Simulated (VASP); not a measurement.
GaN: single point with PBE

GaN:

```
CELL_PARAMETERS angstrom
3.18315 0.00000 0.00000
-1.59157 2.75669 0.00000
0.00000 0.00000 5.18363
ATOMIC_POSITIONS crystal
Ga 0.33333 0.66667 0.99911
Ga 0.66667 0.33333 0.49911
N 0.33333 0.66667 0.37589
N 0.66667 0.33333 0.87589
```

```
Program                : VASP 6.6.1
Task                   : single point
Functional             : PBE
Potentials or basis    : VASP PAW PBE potentials, release 64 (Ga_d, N)
Cutoff                 : 520 eV
k mesh                 : 12 × 12 × 6
Occupations            : fermi-dirac, width 0.02 eV
Spin                   : no spin polarisation
Dipole correction      : no
Further INCAR settings : ALGO = Normal; EDIFF = 1e-06; NBANDS = 26
```

The pressure is 6.3 GPa, the largest force is 0.005 eV/Å and the band gap on the k mesh is 1.94 eV.

Forces on the atoms (eV/Å):
```
Ga   0.000  0.000  0.005
Ga   0.000  0.000  0.005
N    0.000  0.000 -0.005
N    0.000  0.000 -0.005
```

Stress tensor (GPa, compression positive):
```
6.24 0.00 0.00
0.00 6.24 0.00
0.00 0.00 6.37
```

Levels at points of the mesh, in eV from the valence-band top:
| k point | band 14 | band 15 | band 16 | band 17 | band 18 | band 19 | band 20 | band 21 | band 22 | band 23 |
| --- | --- | --- | --- | --- | --- | --- | --- | --- | --- | --- |
| (0.00, 0.00, 0.00) | -1.04 | -1.04 | -0.04 | 0.00 | 0.00 | 1.94 | 4.28 | 9.22 | 9.92 | 9.92 |
| (0.50, 0.00, 0.00) | -5.30 | -4.21 | -2.75 | -2.21 | -1.00 | 5.08 | 5.59 | 6.06 | 8.62 | 10.38 |
| (0.00, 0.00, 0.50) | -3.85 | -0.53 | -0.53 | -0.53 | -0.53 | 4.28 | 4.28 | 8.49 | 8.49 | 10.44 |
| (0.50, 0.00, 0.50) | -6.62 | -1.95 | -1.95 | -1.90 | -1.90 | 4.42 | 4.42 | 7.79 | 7.79 | 9.99 |

Wall time 120 s on 1 thread of Intel Xeon 8259CL (shared host), peak memory 0.21 GiB.

Caveat: the cell stands under pressure. As with any semilocal functional, this PBE gap is likely too small.
